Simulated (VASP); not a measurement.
# Be2B3 (P6/mmm) in VASP: single point with PBE

Aim: the single point of Be2B3 with PBE.

All numbers are computed with VASP 6.6.1; they aren't measurements. Logs are shortened: lines on timing, memory, paths and dates and some standing lists are left out, and cuts for length are marked.

### 1 The cell of the first run

The structure is hexagonal, space group P6/mmm (No. 191). Conventional cell: a = 3.565 Å, b = 3.565 Å, c = 4.200 Å, α = 90.00°, β = 90.00°, γ = 120.00°. Be (site symmetry 6/mmm) has 2 Be at 2.10 Å and 12 B at 2.75 Å within 2.8 Å. Be (site symmetry 6/mmm) has 6 B at 1.78 Å and 2 Be at 2.10 Å within 2.4 Å. Within 2.4 Å of B (site symmetry mmm) lie 4 B at 1.78 Å and 2 Be at 1.78 Å.

The cell was generated, and may not be a known phase.

### 2 Single point, PBE

Input file INCAR:

```
  ALGO = Normal
  EDIFF = 1E-6
  ENCUT = 600
  GGA = PE
  GGA_COMPAT = False
  ISIF = 2
  ISMEAR = 0
  LASPH = True
  LCHARG = False
  LREAL = False
  LWAVE = False
  NBANDS = 14
  NELM = 120
  PREC = Accurate
  SIGMA = 0.1
```

Input file KPOINTS:

```
k-points
0
Gamma
  12 12 10
```

Input file POSCAR:

```
Be2B3
1.0
    3.5652136205      0.0000000000      0.0000000000
   -1.7826068103      3.0875655653      0.0000000000
    0.0000000000      0.0000000000      4.2001650725
Be B
2 3
Direct
    0.0000000000      0.0000000000      0.0000000000
    0.0000000000      0.0000000000      0.5000000000
    0.5000000000      0.0000000000      0.5000000000
    0.0000000000      0.5000000000      0.5000000000
    0.5000000000      0.5000000000      0.5000000000
```

Potentials or basis: VASP PAW PBE potentials, release 64 (Be, B).

Command:

```
$ cat potpaw_PBE.64/Be/POTCAR potpaw_PBE.64/B/POTCAR > POTCAR
$ mpirun -np 1 vasp_std > vasp.out
```

OUTCAR:

```text
EDIFF = 1E-6
   ENCUT = 600
   GGA = PE
   ISIF = 2
   ISMEAR = 0
   LASPH = True
   LREAL = False
   NELM = 120
   PREC = Accurate

 ion  position               nearest neighbor table
   1  0.000  0.000  0.000-   2 2.10   2 2.10
   2  0.000  0.000  0.500-   5 1.78   5 1.78   3 1.78   3 1.78   4 1.78   4 1.78   1 2.10   1 2.10

   3  0.500  0.000  0.500-   4 1.78   4 1.78   2 1.78   2 1.78   5 1.78   5 1.78
   4  0.000  0.500  0.500-   3 1.78   3 1.78   5 1.78   5 1.78   2 1.78   2 1.78
   5  0.500  0.500  0.500-   2 1.78   2 1.78   4 1.78   4 1.78   3 1.78   3 1.78

  LATTYP: Found a hexagonal cell.
 ALAT       =     3.5652136205
 C/A-ratio  =     1.1780963273

  Lattice vectors:

 A1 = (   3.5652136205,   0.0000000000,   0.0000000000)
 A2 = (  -1.7826068103,   3.0875655653,   0.0000000000)
 A3 = (   0.0000000000,   0.0000000000,   4.2001650725)

Analysis of symmetry for initial positions (statically):
=====================================================================
 Subroutine PRICEL returns:
 Original cell was already a primitive cell.

 Routine SETGRP: Setting up the symmetry group for a
 hexagonal supercell.

 Subroutine GETGRP returns: Found 24 space group operations
 (whereof 24 operations were pure point group operations)
 out of a pool of 24 trial point group operations.

The static configuration has the point symmetry D_6h.

Analysis of symmetry for dynamics (positions and initial velocities):
=====================================================================
 Subroutine PRICEL returns:
 Original cell was already a primitive cell.

 Routine SETGRP: Setting up the symmetry group for a
 hexagonal supercell.

 Subroutine GETGRP returns: Found 24 space group operations
 (whereof 24 operations were pure point group operations)
 out of a pool of 24 trial point group operations.

The dynamic configuration has the point symmetry D_6h.

 Subroutine INISYM returns: Found 24 space group operations
 (whereof 24 operations are pure point group operations),
 and found     1 'primitive' translations

----------------------------------------------------------------------------------------

                                     Primitive cell

  volume of cell :      46.2347

  direct lattice vectors                    reciprocal lattice vectors
     3.565213620  0.000000000  0.000000000     0.280488102  0.161939881  0.000000000
    -1.782606810  3.087565565  0.000000000     0.000000000  0.323879762  0.000000000
     0.000000000  0.000000000  4.200165072     0.000000000  0.000000000  0.238085881

  length of vectors
[... 105 lines left out ...]
   IALGO  =     38    algorithm
   IMIX   =      4    mixing-type and parameters
     AMIX     =   0.40;   BMIX     =  1.00
     AMIX_MAG =   1.60;   BMIX_MAG =  1.00
  volume/ion in A,a.u.               =       9.25        62.40
  Fermi-wavevector in a.u.,A,eV,Ry     =   1.072506  2.026743 15.650375  1.150270
  Thomas-Fermi vector in A             =   2.208279
   LORBIT       =      0    0 simple, 1 ext, 2 COOP (PROOUT), +10 PAW based schemes
   GGA     = PE    functional components
   LHFCALC =     F    Hartree Fock is set to
   AEXX    =    0.0000 exact exchange contribution
   IVDW    =     0    specifies the selected vdW correction
   LEPSILON=     F    determine dielectric tensor
   LRPA    =     F    only Hartree local field effects (RPA)
 non-spin polarized calculation
 Gauss-broadening in eV      SIGMA  =   0.10
  energy-cutoff  :      600.00
  volume of cell :       46.23
 maximum number of plane-waves:      1560
   NGX = 15   NGY = 15   NGZ = 17

 number of electron      13.0000000 magnetization

 Free energy of the ion-electron system (eV)
  ---------------------------------------------------
  ext. energy  EPLUGINS =         0.00000000
  ---------------------------------------------------
  free energy    TOTEN  =       -23.31647590 eV

  energy without entropy =      -23.31080019  energy(sigma->0) =      -23.31363805

 E-fermi :   5.7113     XC(G=0): -10.1997

 val. band max:        5.7029489999   @ k =   0.4167   0.0833   0.5000
 cond. band min:       5.7182475557   @ k =   0.1667   0.0833   0.5000
 fundamental gap:      0.0152985557
 Fermi energy:         5.7112587751

 k-point     1 :       0.0000    0.0000    0.0000
  band No.  band energies     occupation
      1      -9.5303      2.00000
      2      -2.2635      2.00000
      3      -1.5385      2.00000
      4      -1.1059      2.00000
      5      -1.1059      2.00000
      6       3.1043      2.00000
      7       6.0898      0.00000
      8       6.0898      0.00000
      9       9.9097      0.00000
     10      10.2814      0.00000
     11      10.7707      0.00000
     12      10.7707      0.00000
     13      11.4401      0.00000
     14      11.4401      0.00000
[... 377 lines left out ...]
      1      -8.3898      2.00000
      2      -4.9136      2.00000
      3      -1.6361      2.00000
      4      -1.3966      2.00000
      5      -0.1105      2.00000
      6       4.6587      2.00000
      7       4.9129      2.00000
      8       7.8821      0.00000
      9       8.2503      0.00000
     10       9.0391      0.00000
     11       9.1785      0.00000
     12       9.5664      0.00000
     13      11.2503      0.00000
     14      14.3335      0.00000

 [... further k-points ...]

------------------------ aborting loop because EDIFF is reached ----------------------------------------

  FORCE on cell =-STRESS in cart. coord.  units (eV):
  Direction    XX          YY          ZZ          XY          YZ          ZX
  --------------------------------------------------------------------------------------
  -------------------------------------------------------------------------------------
  Total        0.0050095      0.0050095     -0.0106001     -0.0000000      0.0000000      0.0000000
  in kB        0.1735958      0.1735958     -0.3673279     -0.0000000      0.0000000      0.0000000
  external PRESSURE =      -0.0067121 kB  Pullay stress =       0.0000000 kB

 VOLUME and BASIS-vectors are now :
 -----------------------------------------------------------------------------
  energy-cutoff  :      600.00
  volume of cell :       46.23
      direct lattice vectors                 reciprocal lattice vectors
     3.565213620  0.000000000  0.000000000     0.280488102  0.161939881  0.000000000
    -1.782606810  3.087565565  0.000000000     0.000000000  0.323879762  0.000000000
     0.000000000  0.000000000  4.200165072     0.000000000  0.000000000  0.238085881

 POSITION                                       TOTAL-FORCE (eV/Angst)
 -----------------------------------------------------------------------------------
      0.00000      0.00000      0.00000        -0.000000      0.000000      0.000000
      0.00000      0.00000      2.10008        -0.000000      0.000000      0.000000
      1.78261      0.00000      2.10008        -0.000000      0.000000      0.000000
     -0.89130      1.54378      2.10008        -0.000000      0.000000      0.000000
      0.89130      1.54378      2.10008         0.000000      0.000000      0.000000
 -----------------------------------------------------------------------------------
    total drift:                                0.000000      0.000000      0.000000

  FREE ENERGIE OF THE ION-ELECTRON SYSTEM (eV)
  ---------------------------------------------------
  free  energy   TOTEN  =       -23.3164759013 eV

  energy  without entropy=      -23.3108001920  energy(sigma->0) =      -23.31363805
```

OSZICAR:

```text
N       E                     dE             d eps       ncg     rms          rms(c)
DAV:   1     0.256483237143E+02    0.25648E+02   -0.60528E+03  3192   0.861E+02
DAV:   2    -0.240670405304E+02   -0.49715E+02   -0.45216E+02  4304   0.169E+02
DAV:   3    -0.262160545503E+02   -0.21490E+01   -0.20977E+01  4342   0.321E+01
DAV:   4    -0.262368047182E+02   -0.20750E-01   -0.20724E-01  3766   0.328E+00
DAV:   5    -0.262371506158E+02   -0.34590E-03   -0.34583E-03  4460   0.364E-01    0.661E+00
DAV:   6    -0.235002425244E+02    0.27369E+01   -0.50077E+00  3768   0.913E+00    0.280E+00
DAV:   7    -0.233385991722E+02    0.16164E+00   -0.40143E-01  4106   0.379E+00    0.137E+00
DAV:   8    -0.233170350085E+02    0.21564E-01   -0.60419E-02  3736   0.152E+00    0.281E-01
DAV:   9    -0.233164876909E+02    0.54732E-03   -0.33643E-03  3786   0.384E-01    0.395E-02
DAV:  10    -0.233164754823E+02    0.12209E-04   -0.99334E-05  4278   0.679E-02    0.132E-02
DAV:  11    -0.233164759013E+02   -0.41901E-06   -0.96369E-06  4040   0.195E-02
   1 F= -.23316476E+02 E0= -.23313638E+02  d E =-.567571E-02
```

stdout:

```text
POSCAR found type information on POSCAR BeB
 POSCAR found :  2 types and       5 ions
 scaLAPACK will be used
 LDA part: xc-table for (Slater+PW92), standard interpolation
 POSCAR, INCAR and KPOINTS ok, starting setup
 FFT: planning ... GRIDC
 FFT: planning ... GRID_SOFT
 FFT: planning ... GRID
 WAVECAR not read
 entering main loop
```

Run time: 52 s. Hardware: 1 thread of Intel Xeon 8481C, shared host; peak memory 0.22 GiB.

Results:

```yaml
Free_energy: -23.3165 eV
Pressure: 0.0 GPa
Band_gap_on_the_k_mesh: zero (an odd number of electrons rules out a gap without spin polarisation)
```

Caveat: an odd number of electrons without spin polarisation forces a metal; a magnetic or distorted state may lie lower.
